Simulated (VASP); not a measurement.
Runs of VASP 6.6.1 on Pb. The structure is that of space group Fm-3m (No. 225), or close to it. The cells are those of the table. 

```csv
cell,gap on the mesh (eV),pressure (GPa)
"a = 3.600 Å, angles 60.0°, 1 atom",none,-1.1
"a = 3.635 Å, angles 60.0°, 1 atom",none,(a)
"a = 3.669 Å, angles 60.0°, 1 atom",none,-2.9
"a = 3.529 Å, angles 60.0°, 1 atom",none,1.2
```

Alike in all rows: task single point; level PBE; potentials or basis VASP PAW PBE potentials, release 64 (Pb_d); no spin polarisation; k mesh 14 × 14 × 14; cutoff (eV) 500; smearing gaussian 0.1 eV.

Task: Estimate the missing entries.

Result: (a) -2.0.

Caveats: spin-orbit coupling is left out, which moves the levels of the heavy elements.

A k mesh can miss the band edges, and the runs leave out spin-orbit coupling on Pb.

A gap of «none» marks levels without a gap at the run's occupations.

Run times: 4 timed runs behind this (PBE single point) took 13 to 43 s of wall time each, on one MPI rank of Intel Xeon (Emerald Rapids) or Intel Xeon 8481C. Launch command: `mpirun -np 1 vasp_std > vasp.out`. The hosts were shared with other jobs, which can slow a run.
